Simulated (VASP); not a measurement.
AlAs:

```
As Al
1.0
     0.00000    2.81140    2.81140
     2.81140    0.00000    2.81140
     2.81140    2.81140    0.00000
As Al
1 1
Direct
  0.75000 0.75000 0.75000
  0.00000 0.00000 0.00000
```

Base run:

* Program: VASP 6.6.1
* Functional: r2SCAN
* Potentials or basis: VASP PAW PBE potentials, release 64 (As, Al)
* Cutoff: 550 eV
* k mesh: 8 × 8 × 8
* Occupations: fermi-dirac, width 0.05 eV
* Spin: no spin polarisation

Its results: band gap on the k mesh 1.76 eV, indirect (least direct gap 2.88 eV); pressure 2.3 GPa.

**Question.** The run is repeated on the same cell with these changes: functional from r2SCAN to PBE; cutoff from 550 eV to 500 eV; dispersion from none to D3(BJ). What comes out?

**Answer.** Band gap on the k mesh 1.40 eV, indirect (least direct gap 2.22 eV); pressure 1.9 GPa.

Several settings changed at once, so the effect can't be laid on one alone.

Caveats: the PAW data sets were made with another functional, which shifts forces and pressure a little (some runs).

A k mesh can miss the band edges.

Wall times with 2 atoms in the input: PBE+D3(BJ) single point, 17 s on one MPI rank of Intel Xeon Platinum 8488C (Sapphire Rapids); r2SCAN single point, 31 s on one MPI rank of Intel Xeon 6975P-C (Granite Rapids). This isn't a like-for-like benchmark. The hosts were shared, so the times are rough.
